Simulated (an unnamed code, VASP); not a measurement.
# Two plane-wave programs on SnO2

POSCAR

```
SnO2
1.0
    4.7598181028      0.0000000000      0.0000000000
    0.0000000000      4.7600576175      0.0000000000
    0.0000000000      0.0000000000      3.2007107555
Sn O
2 4
Direct
    0.5000000000      0.5000000000      0.5000000000
    0.0000000000      0.0000000000      0.0000000000
    0.3058623572      0.3059582262      0.0000000000
    0.8058623572      0.1940417738      0.5000000000
    0.1941376428      0.8059582262      0.5000000000
    0.6941376428      0.6940417738      0.0000000000
```

Contents of INCAR.step1:

```
SYSTEM = SnO2
PREC = Accurate
ENCUT = 520
ISMEAR = 0
SIGMA = 0.02
LREAL = .False.
LASPH = .True.
NELM = 80
NBANDS = 35
GGA = PE
ALGO = Normal
EDIFF = 1E-4
LWAVE = .True.
LCHARG = .False.
```

The input INCAR.step2:

```
SYSTEM = SnO2
PREC = Accurate
ENCUT = 520
EDIFF = 1E-6
ISMEAR = 0
SIGMA = 0.02
LREAL = .False.
LASPH = .True.
NELM = 80
ALGO = Normal
ISIF = 2
LWAVE = .False.
LCHARG = .False.
METAGGA = R2SCAN
LMIXTAU = .True.
NBANDS = 35
ISTART = 1
```

The input KPOINTS:

```
Automatic mesh
0
Gamma
  6 6 8
  0 0 0
```

Input for the unnamed code:

```yaml
crystal:
  lattice:
    - [4.7598182097, 0.0, 0.0]
    - [0.0, 4.760057525, 0.0]
    - [0.0, 0.0, 3.200710759]
  atoms:
    - { symbol: Sn, position: [0.5, 0.5, 0.5] }
    - { symbol: Sn, position: [0.0, 0.0, 0.0] }
    - { symbol: O, position: [0.3058623651, 0.3059582183, 0.0] }
    - { symbol: O, position: [0.8058623651, 0.1940417817, 0.5] }
    - { symbol: O, position: [0.1941376349, 0.8059582183, 0.5] }
    - { symbol: O, position: [0.6941376349, 0.6940417817, 0.0] }
basis:
  ecutwfc: 500
kpoints:
  mp_grid: { grid: [6, 6, 8] }
  band_path: { path: [VBM, CBM], npoints: 2 }
hamiltonian:
  xc: r2scan
scf:
  occupations: { method: gaussian, width: 0.02 }
output:
  forces: true
  stress: true
  eigenvalues: true
```

Alike in both runs: task single point; functional r2SCAN; k mesh 6 × 6 × 8; occupations gaussian, width 0.02 eV; no spin polarisation.

|  | VASP | unnamed code |
| --- | --- | --- |
| version | VASP 6.6.1 | unnamed code |
| potentials or method | VASP PAW PBE potentials, release 64 (Sn_d, O) | scalar-relativistic, plane waves, PAW |
| plane-wave cutoff (eV) | 520 | 500 |
| valence electrons in the cell | 52 | 52 |

The unnamed code gave:

```
gap on the k mesh at the Fermi level (eV)                     : 1.77
least direct gap on the mesh (eV)                             : 1.77
pressure (GPa)                                                : 0.0
traceless stress, the component that is largest in VASP (GPa) : 0.00
rms of the force components (eV/Å)                            : 0.000
```

Question: What did VASP give for the same quantities?

Answer: gap on the k mesh at the Fermi level (eV): 1.79; least direct gap on the mesh (eV): 1.79; pressure (GPa): 1.1; traceless stress, the component that is largest in VASP (GPa): 0.34; rms of the force components (eV/Å): 0.013.

VASP's potentials were made for PBE, not for r2SCAN. Atom by atom the forces differ by 0.013 eV/Å (rms over components).

Cost of the runs:

|  | unnamed code | VASP |
| --- | --- | --- |
| wall time | 31 s | not given |
| run on | 1 thread | 1 core |
| processor | Intel Xeon Platinum 8259CL (Skylake/Cascade Lake) | Intel Xeon Platinum 8488C (Sapphire Rapids) |
| launch command | `dft run input.yaml --threads 1 --pin off --max-ram 2560MiB --backend cpu --events-out ev --progress --plain --runs-dir out` | `mpirun -np 1 vasp_std > vasp.out` |

Each time is that of a single run on a shared host, so it is rough. A time includes anything else that the run computed. The unnamed code was a development build.
